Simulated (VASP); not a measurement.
Here is a VASP 6.6.1 calculation.

The input POSCAR:

```
CmBi
1.0
    0.0000000000      3.1640000000      3.1640000000
    3.1640000000      0.0000000000      3.1640000000
    3.1640000000      3.1640000000      0.0000000000
Cm Bi
1 1
Direct
    0.5000000000      0.5000000000      0.5000000000
    0.0000000000      0.0000000000      0.0000000000
```

The input INCAR.step1:

```
SYSTEM = CmBi
  PREC = Accurate
  ENCUT = 800
  ISMEAR = -1
  SIGMA = 0.03
  LREAL = .False.
  LASPH = .True.
  NELM = 200
  ISPIN = 2
  MAGMOM = 7 0
  LMAXMIX = 6
  NBANDS = 28
  GGA = PE
  ALGO = Normal
  EDIFF = 1E-5
  LWAVE = .True.
  LCHARG = .False.
  GGA_COMPAT = .False.
```

INCAR.step2

```
SYSTEM = CmBi
  PREC = Accurate
  ENCUT = 800
  EDIFF = 1E-8
  ISMEAR = -1
  SIGMA = 0.03
  LREAL = .False.
  LASPH = .True.
  NELM = 200
  ALGO = Normal
  ISIF = 2
  LWAVE = .False.
  LCHARG = .False.
  ISPIN = 2
  MAGMOM = 7 0
  LORBIT = 11
  LMAXMIX = 6
  METAGGA = R2SCAN
  LMIXTAU = .True.
  LEFG = .True.
  NBANDS = 28
  ISTART = 1
  GGA_COMPAT = .False.
```

KPOINTS

```
regular mesh
0
Gamma
  9 9 9
  0 0 0
```

Potentials or basis: VASP PAW PBE potentials, release 64 (Cm, Bi_d).

Run with:

```sh
$ cat potpaw_PBE.64/Cm/POTCAR potpaw_PBE.64/Bi_d/POTCAR > POTCAR
$ cp INCAR.step1 INCAR
$ mpirun -np 1 vasp_std > vasp.out
$ cp INCAR.step2 INCAR
$ mpirun -np 1 vasp_std > vasp.out
```

Question: Estimate the band gap on the k mesh.

Answer: Zero (filled and empty bands overlap).

Question: Estimate the net moment.

Answer: 7.00 μB per cell.

Question: Estimate the pressure.

Answer: 3.0 GPa.

Caveat: the magnetic or orbital state may not be the lowest; the cell stands under pressure; the PAW data sets were made with another functional, which shifts forces and pressure a little; spin-orbit coupling is left out, which moves the levels of the heavy elements.

Timing: the VASP run behind this (2 atoms in its input) took 59 min of wall time on one MPI rank of Intel Xeon 8259CL. The host was shared with other jobs.
